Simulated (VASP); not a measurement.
Here is a VASP 6.6.1 calculation.

Contents of POSCAR:

```
Sr3SbN
1.0
    5.1949650000      0.0000000000      0.0000000000
    0.0000000000      5.1949650000      0.0000000000
    0.0000000000      0.0000000000      5.1949650000
Sr Sb N
3 1 1
Direct
    0.0000000000      0.5000000000      0.5000000000
    0.5000000000      0.5000000000      0.0000000000
    0.5000000000      0.0000000000      0.5000000000
    0.0000000000      0.0000000000      0.0000000000
    0.5000000000      0.5000000000      0.5000000000
```

The input INCAR.step1:

```
  ALGO = Normal
  EDIFF = 1E-4
  ENCUT = 520
  GGA = PE
  ISMEAR = -1
  LASPH = True
  LCHARG = False
  LREAL = False
  LWAVE = True
  NBANDS = 28
  NELM = 60
  PREC = Accurate
  SIGMA = 0.1
```

File INCAR.step2:

```
  ALGO = Normal
  EDIFF = 1E-7
  ENCUT = 520
  ISIF = 2
  ISMEAR = -1
  ISTART = 1
  IVDW = 12
  LASPH = True
  LCHARG = False
  LMIXTAU = True
  LREAL = False
  LWAVE = False
  METAGGA = R2SCAN
  NBANDS = 28
  NELM = 60
  PREC = Accurate
  SIGMA = 0.1
  VDW_A1 = 0.49484001
  VDW_A2 = 5.73083694
  VDW_S6 = 1.0
  VDW_S8 = 0.78981345
```

Contents of KPOINTS:

```
k-points
0
Gamma
  4 4 4
```

Potentials or basis: VASP PAW PBE potentials, release 64 (Sr_sv, Sb, N).

Command:

```sh
$ cat potpaw_PBE.64/Sr_sv/POTCAR potpaw_PBE.64/Sb/POTCAR potpaw_PBE.64/N/POTCAR > POTCAR
$ cp INCAR.step1 INCAR
$ mpirun -np 1 vasp_std > vasp.out
$ cp INCAR.step2 INCAR
$ mpirun -np 1 vasp_std > vasp.out
```

Problem. Predict the pressure.

Solution. -0.9 GPa.

Problem. Estimate the dispersion energy per atom.

Solution. -0.145 eV.

Caveat: the PAW data sets were made with another functional, which shifts forces and pressure a little.

The r2SCAN+D3(BJ) single point behind this (5 atoms in its input) took 1.9 min on one MPI rank of Intel Xeon 8481C. The host was shared with other jobs.
